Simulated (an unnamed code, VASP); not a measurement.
## RuS2: VASP beside the unnamed code

```xyz
6
Lattice="4.5623 0.0000 0.0000 0.0000 4.5623 0.0000 0.0000 0.0000 4.5623" Properties=species:S:1:pos:R:3 pbc="T T T"
Ru    0.0000    0.0000    0.0000
Ru    2.2811    2.2811    2.2811
S     1.1406    1.1406    1.1406
S     1.1406    3.4217    3.4217
S     3.4217    3.4217    1.1406
S     3.4217    1.1406    3.4217
```

Alike in both runs: task relaxation of cell and atoms; functional PBE; k mesh 4 × 4 × 4; occupations gaussian, width 0.1 eV; no spin polarisation.

|  | VASP | unnamed code |
| --- | --- | --- |
| version | VASP 6.6.1 | unnamed code |
| potentials or method | VASP PAW PBE potentials, release 64 (Ru_pv, S) | scalar-relativistic, plane waves, PAW |
| plane-wave cutoff (eV) | 600 | 420 |
| valence electrons in the cell | 52 | 56 |

The unnamed code gave:

```
gap on the k mesh at the Fermi level, each at its own relaxed structure (eV)  : none
relaxed volume (Å³/atom)                                                      : 21.39
relaxed length of the cell vector where the two differ most in proportion (Å) : 5.044
```

Question: Estimate VASP's values.

Answer: gap on the k mesh at the Fermi level, each at its own relaxed structure (eV): none; relaxed volume (Å³/atom): 21.36; relaxed length of the cell vector where the two differ most in proportion (Å): 5.042.

A gap of «none» marks a metal or a gap that the smearing closes. VASP's potentials hold 52 valence electrons a cell and the unnamed code's 56, so a difference there can come from the potentials and not from the codes.

Noted on VASP's run: the volume moved by over 15 %.

Cost of the runs:

- unnamed code: 14 s of wall time on 1 thread of an AMD EPYC 7B13 (Zen 3), started by `dft run input.yaml --threads 1 --pin off --max-ram 2560MiB --backend cpu --events-out ev --progress --plain --runs-dir out`.

Each time is that of a single run on a host shared with other jobs, which can slow it. The unnamed code's time covers its whole relaxation, of 8 steps. The unnamed code was a development build. These times show the scale of the cost.
